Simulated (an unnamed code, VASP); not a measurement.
## TiAl2: VASP beside the unnamed code

```
CELL_PARAMETERS angstrom
1.98679 -5.96919 0.00214
2.04112 5.98698 0.05508
0.05826 0.01765 4.12387
ATOMIC_POSITIONS crystal
Ti 0.65308 0.35730 0.00264
Ti 0.35016 0.64652 0.00700
Al 0.00922 0.00993 0.01864
Al 0.82028 0.17159 0.50796
Al 0.15786 0.82804 0.50600
Al 0.49333 0.49240 0.48658
```

Change from the starting cell: kmesh displaced: [2, 2, 2] Gamma-centred.

Alike in both runs: task single point; functional r2SCAN; k mesh 2 × 2 × 2; occupations gaussian, width 0.1 eV; no spin polarisation.

|  | VASP | unnamed code |
| --- | --- | --- |
| version | VASP 6.6.1 | unnamed code |
| potentials or method | VASP PAW PBE potentials, release 64 (Ti_sv, Al), cutoff 520 eV | scalar-relativistic, plane waves, PAW |
| valence electrons in the cell | 36 | 36 |

|  | VASP | unnamed code | unnamed code less VASP |
| --- | --- | --- | --- |
| gap on the k mesh at the Fermi level (eV) | none | none | - |
| pressure (GPa) | -4.1 | -4.1 | +0.05 |
| traceless stress, the component that is largest in VASP (GPa) | 4.81 | 4.80 | -0.007 |
| rms of the force components (eV/Å) | 0.435 | 0.434 | -0.0012 |

VASP's potentials were made for PBE, not for r2SCAN. Atom by atom the forces differ by 0.004 eV/Å (rms over components). A gap of «none» marks a metal or a gap that the smearing closes. The functional is the same, so the differences come from potentials, cutoffs and numerics.

The k mesh is coarse, so the values compare programs but aren't converged.

Run times:

|  | VASP | unnamed code |
| --- | --- | --- |
| wall time | not given | 12 s |
| run on | 1 core | 1 thread |
| processor | Intel Xeon Platinum 8488C (Sapphire Rapids) | Arm Neoverse V1 |
| launch command | `mpirun -np 1 vasp_std > vasp.out` | `dft run input.yaml --threads 1 --pin off --max-ram 2560MiB --backend cpu --events-out ev --progress --plain --runs-dir out` |

Each run was timed once on a host shared with other jobs, which can slow it. A run may also have computed things that aren't shown. The unnamed code was a development build. These times show the scale of the cost.
